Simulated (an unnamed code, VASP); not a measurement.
**Two plane-wave programs on AlN**

```
CELL_PARAMETERS angstrom
3.08864 0.00000 0.00000
-1.54432 2.67484 0.00000
0.00000 0.00000 4.94308
ATOMIC_POSITIONS crystal
Al 0.66667 0.33333 0.49901
Al 0.33333 0.66667 0.99901
N 0.66667 0.33333 0.88099
N 0.33333 0.66667 0.38099
```

Alike in both runs: task relaxation of cell and atoms; functional LDA; k mesh 12 × 12 × 4; no spin polarisation.

|  | VASP | unnamed code |
| --- | --- | --- |
| version | VASP 6.6.1 | unnamed code |
| potentials or method | VASP PAW LDA potentials, release 64 (Al, N), cutoff 600 eV | scalar-relativistic, plane waves, PAW |
| occupations | gaussian, width 0.01 eV | fixed |
| valence electrons in the cell | 16 | 16 |

|  | VASP | unnamed code | unnamed code less VASP |
| --- | --- | --- | --- |
| gap on the k mesh at the Fermi level, each at its own relaxed structure (eV) | 4.40 | 4.42 | +0.015 |
| relaxed volume (Å³/atom) | 10.24 | 10.21 | -0.027 |
| relaxed cell length with the largest relative difference (Å) | 4.948 | 4.943 | -0.0045 |

LDA's correlation is that of Perdew and Zunger in VASP and of Perdew and Wang (1992) in the unnamed code.

Run times:

- unnamed code: 2 s of wall time on 8 threads of an Arm Neoverse N1, started by `dft run input.yaml --threads 8 --pin off --max-ram 22528MiB --backend cpu --events-out ev --progress --plain --runs-dir out`.

Each time is that of a single run on a shared host, so it is rough. The unnamed code's time covers its whole relaxation, of 2 steps. The unnamed code was a development build.
